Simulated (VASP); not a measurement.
## NdBi2S3: single point with PBE

The system is NdBi2S3.

```xyz
6
Lattice="3.6382 0.0000 0.0000 0.0000 3.6382 0.0000 0.0000 0.0000 10.7263" Properties=species:S:1:pos:R:3 pbc="T T T"
Nd    0.0000    0.0000    0.0000
Bi    0.0000    0.0000    3.7687
Bi    0.0000    0.0000    6.9576
S     1.8191    1.8191    1.5513
S     1.8191    1.8191    5.3631
S     1.8191    1.8191    9.1750
```

The cell was generated, and may not be a known phase.

```yaml
Program: VASP 6.6.1
Task: single point
Functional: PBE
Potentials_or_basis: VASP PAW PBE potentials, release 64 (Nd_3, Bi_d, S), 4f in core
Cutoff: 500 eV
k_mesh: 8 × 8 × 4
Occupations: gaussian, width 0.1 eV
Spin: no spin polarisation
Dipole_correction: no
Further_INCAR_settings: ALGO = Normal; EDIFF = 1e-06; NBANDS = 38
```

```
Pressure               : 0.0 GPa
Largest force          : 0.012 eV/Å
Band gap on the k mesh : zero (an odd number of electrons rules out a gap without spin polarisation)
```

Forces on the atoms (eV/Å):
```
Nd   0.000  0.000  0.000
Bi   0.000  0.000  0.000
Bi   0.000  0.000  0.000
S    0.000  0.000 -0.012
S    0.000  0.000  0.000
S    0.000  0.000  0.012
```

Levels at points of the mesh, in eV from the Fermi level:
```tsv
k point	band 26	band 27	band 28	band 29	band 30	band 31	band 32	band 33	band 34	band 35
(0.00, 0.00, 0.00)	-1.52	-1.52	-1.24	-1.23	-0.61	1.73	2.00	2.00	2.76	3.61
(0.50, 0.00, 0.00)	-2.17	-1.44	-1.04	-0.88	0.07	1.47	1.52	2.04	2.27	2.47
(0.50, 0.50, 0.00)	-3.33	-3.25	-2.22	-1.88	-1.88	-0.76	1.23	1.23	1.68	2.91
(0.00, 0.00, 0.50)	-1.93	-1.64	-1.64	-0.61	0.21	1.50	2.03	2.03	2.88	3.58
(0.50, 0.00, 0.50)	-2.37	-2.18	-1.03	-0.24	-0.20	1.27	1.44	1.62	3.04	3.08
(0.50, 0.50, 0.50)	-3.89	-2.80	-1.91	-1.53	-1.53	-1.10	0.38	1.01	1.01	4.99
```

Run time: 3.9 min on 1 thread of Intel(R) Xeon(R) 6975P-C (Granite Rapids) (shared host), peak memory 0.37 GiB.

Caveat: spin-orbit coupling is left out, which moves the levels of the heavy elements; the 4f electrons are frozen in the core, so they carry no moment and show no levels; an odd number of electrons without spin polarisation forces a metal; a magnetic or distorted state may lie lower; the run has no spin polarisation. Spin polarisation is off, so any magnetic state and its effect on volume and gap are missing.
